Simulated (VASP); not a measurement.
# V (Im-3m) in VASP: elastic constants with LDA

Aim: the elastic constants of V with LDA.

All numbers are computed with VASP 6.6.1; they aren't measurements. Logs are shortened: lines on timing, memory, paths and dates and some standing lists are left out, and cuts for length are marked.

## (1) The cell of the first run

The structure is cubic, space group Im-3m (No. 229). Conventional cell: a = 2.927 Å, b = 2.927 Å, c = 2.927 Å, α = 90.00°, β = 90.00°, γ = 90.00°. V (site symmetry m-3m) has 14 V at 2.53 to 2.93 Å within 3.3 Å.

## (2) Elastic constants, LDA

INCAR

```
ALGO     = Normal         # electronic algorithm
EDIFF    = 1E-8           # SCF threshold, eV
ENCUT    = 500            # plane-wave cutoff, eV
GGA      = CA             # functional
GGA_COMPAT= False        
IBRION   = 6              # ionic algorithm
ISIF     = 3              # what is computed and relaxed
ISMEAR   = 0              # smearing method
LASPH    = True           # aspherical terms in the spheres
LCHARG   = False          # write CHGCAR
LREAL    = False          # projectors in reciprocal space
LWAVE    = False          # write WAVECAR
NBANDS   = 12             # bands
NELM     = 120            # most SCF steps
NFREE    = 2            
NSW      = 1              # ionic steps
POTIM    = 0.015          # step
PREC     = Accurate       # precision mode
SIGMA    = 0.1            # smearing width, eV
```

KPOINTS

```
k-points
0
Gamma
  20 20 20
```

POSCAR

```
V
1.0
   -1.4633701712      1.4633701712      1.4633701712
    1.4633701712     -1.4633701712      1.4633701712
    1.4633701712      1.4633701712     -1.4633701712
V
1
Direct
    0.0000000000      0.0000000000      0.0000000000
```

Potentials or basis: VASP PAW LDA potentials, release 64 (V_sv).

On the command line:

```
> cat potpaw_LDA.64/V_sv/POTCAR > POTCAR
> mpirun -np 1 vasp_std > vasp.out
```

OUTCAR:

```text
EDIFF = 1E-8
   ENCUT = 500
   GGA = CA
   IBRION = 6
   ISIF = 3
   ISMEAR = 0
   LASPH = True
   LREAL = False
   NELM = 120
   NFREE = 2
   NSW = 1
   POTIM = 0.015
   PREC = Accurate

 ion  position               nearest neighbor table
   1  0.000  0.000  0.000-

  LATTYP: Found a body centered cubic cell.
 ALAT       =     2.9267403424

  Lattice vectors:

 A1 = (  -1.4633701712,   1.4633701712,   1.4633701712)
 A2 = (   1.4633701712,  -1.4633701712,   1.4633701712)
 A3 = (   1.4633701712,   1.4633701712,  -1.4633701712)

Analysis of symmetry for initial positions (statically):
=====================================================================
 Subroutine PRICEL returns:
 Original cell was already a primitive cell.

 Routine SETGRP: Setting up the symmetry group for a
 body centered cubic supercell.

 Subroutine GETGRP returns: Found 48 space group operations
 (whereof 48 operations were pure point group operations)
 out of a pool of 48 trial point group operations.

The static configuration has the point symmetry O_h .

Analysis of symmetry for dynamics (positions and initial velocities):
=====================================================================
 Subroutine PRICEL returns:
 Original cell was already a primitive cell.

 Routine SETGRP: Setting up the symmetry group for a
 body centered cubic supercell.

 Subroutine GETGRP returns: Found 48 space group operations
 (whereof 48 operations were pure point group operations)
 out of a pool of 48 trial point group operations.

The dynamic configuration has the point symmetry O_h .

 Subroutine INISYM returns: Found 48 space group operations
 (whereof 48 operations are pure point group operations),
 and found     1 'primitive' translations

----------------------------------------------------------------------------------------

                                     Primitive cell

  volume of cell :      12.5349

[... 340 lines left out ...]
     10      12.9912      0.00000
     11      31.5133      0.00000
     12      31.5133      0.00000
[... 331 lines left out ...]
 k-point    24 :       0.2500    0.1000    0.0000
  band No.  band energies     occupation
      1     -52.2894      2.00000
      2     -26.8310      2.00000
      3     -26.2967      2.00000
      4     -26.0934      2.00000
      5       6.8344      2.00000
      6       9.6367      2.00000
      7      10.1284      1.99993
      8      12.5879      0.00000
      9      13.3236      0.00000
     10      13.6611      0.00000
     11      26.0139      0.00000
     12      28.3205      0.00000

 [... further k-points ...]

------------------------ aborting loop because EDIFF is reached ----------------------------------------

  FORCE on cell =-STRESS in cart. coord.  units (eV):
  Direction    XX          YY          ZZ          XY          YZ          ZX
  --------------------------------------------------------------------------------------
  -------------------------------------------------------------------------------------
  Total        0.0276788      0.0276788      0.0276788      0.0000000     -0.0000000      0.0000000
  in kB        3.5378196      3.5378196      3.5378196      0.0000000     -0.0000000      0.0000000
  external PRESSURE =       3.5378196 kB  Pullay stress =       0.0000000 kB
[... 16 lines left out ...]
  FREE ENERGIE OF THE ION-ELECTRON SYSTEM (eV)
  ---------------------------------------------------
  free  energy   TOTEN  =        -9.9531508653 eV

  energy  without entropy=       -9.9448215055  energy(sigma->0) =       -9.94898619

 INTERNAL STRAIN TENSORS FROM STRAINED CELLS
 ============================================

 INTERNAL STRAIN TENSOR FOR ION    1 for displacements in x,y,z  (eV/Angst):
          X           Y           Z          XY          YZ          ZX
  --------------------------------------------------------------------------------
  x     0.00000    -0.00000    -0.00000    -0.00000     0.00000     0.00000
  y     0.00000    -0.00000    -0.00000    -0.00000     0.00000     0.00000
  z    -0.00000     0.00000     0.00000     0.00000     0.00000     0.00000

 INTERNAL STRAIN TENSORS FROM DISPLACED ATOMS
 ============================================

 INTERNAL STRAIN TENSOR FOR ION    1 for displacements in x,y,z  (eV/Angst):
          X           Y           Z          XY          YZ          ZX
  --------------------------------------------------------------------------------
  x     0.00000     0.00000     0.00000     0.00000     0.00000     0.00000
  y     0.00000     0.00000     0.00000     0.00000     0.00000     0.00000
  z     0.00000     0.00000     0.00000     0.00000     0.00000     0.00000

 Eigenvectors and eigenvalues of the dynamical matrix
 ----------------------------------------------------

   1 f/i=    0.000000 THz     0.000000 2PiTHz    0.000000 cm-1     0.000000 meV
             X         Y         Z           dx          dy          dz
      0.000000  0.000000  0.000000     0.931332    0.364172    0.000000

   2 f/i=    0.000000 THz     0.000000 2PiTHz    0.000000 cm-1     0.000000 meV
             X         Y         Z           dx          dy          dz
      0.000000  0.000000  0.000000     0.000000    0.000000    1.000000

   3 f/i=    0.000000 THz     0.000000 2PiTHz    0.000000 cm-1     0.000000 meV
             X         Y         Z           dx          dy          dz
      0.000000  0.000000  0.000000    -0.364172    0.931332    0.000000

--------------------------------------------------------------------------------------------------------

 ELASTIC MODULI CONTR FROM IONIC RELAXATION (kBar)
 Direction    XX          YY          ZZ          XY          YZ          ZX
 --------------------------------------------------------------------------------
 XX           0.0000      0.0000      0.0000      0.0000      0.0000      0.0000
 YY           0.0000      0.0000      0.0000      0.0000      0.0000      0.0000
 ZZ           0.0000      0.0000      0.0000      0.0000      0.0000      0.0000
 XY           0.0000      0.0000      0.0000      0.0000      0.0000      0.0000
 YZ           0.0000      0.0000      0.0000      0.0000      0.0000      0.0000
 ZX           0.0000      0.0000      0.0000      0.0000      0.0000      0.0000
 --------------------------------------------------------------------------------

 TOTAL ELASTIC MODULI (kBar)
 Direction    XX          YY          ZZ          XY          YZ          ZX
 --------------------------------------------------------------------------------
 XX        3200.5333   1599.8996   1599.8996     -0.0000     -0.0000      0.0000
 YY        1599.8996   3200.5333   1599.8996     -0.0000     -0.0000      0.0000
 ZZ        1599.8996   1599.8996   3200.5333     -0.0000     -0.0000      0.0000
 XY          -0.0000     -0.0000     -0.0000     77.9573     -0.0000      0.0000
 YZ          -0.0000     -0.0000     -0.0000     -0.0000     77.9573      0.0000
 ZX           0.0000      0.0000      0.0000      0.0000      0.0000     77.9573
 --------------------------------------------------------------------------------
```

Wall time 15 min (1 thread of Oxide Virtual Turin-like, shared host); peak memory 0.56 GiB.

What came out:

- Elastic constants C11, C12, C44: 320, 160, 8 GPa
- Voigt bulk modulus: 213 GPa

Elastic tensor in Voigt notation (GPa, in the Cartesian axes of the cell as first typed):
```
320 160 160   0   0   0
160 320 160   0   0   0
160 160 320   0   0   0
  0   0   0   8   0   0
  0   0   0   0   8   0
  0   0   0   0   0   8
```

Clamped-ion elastic tensor (GPa):
```
320 160 160   0   0   0
160 320 160   0   0   0
160 160 320   0   0   0
  0   0   0   8   0   0
  0   0   0   0   8   0
  0   0   0   0   0   8
```
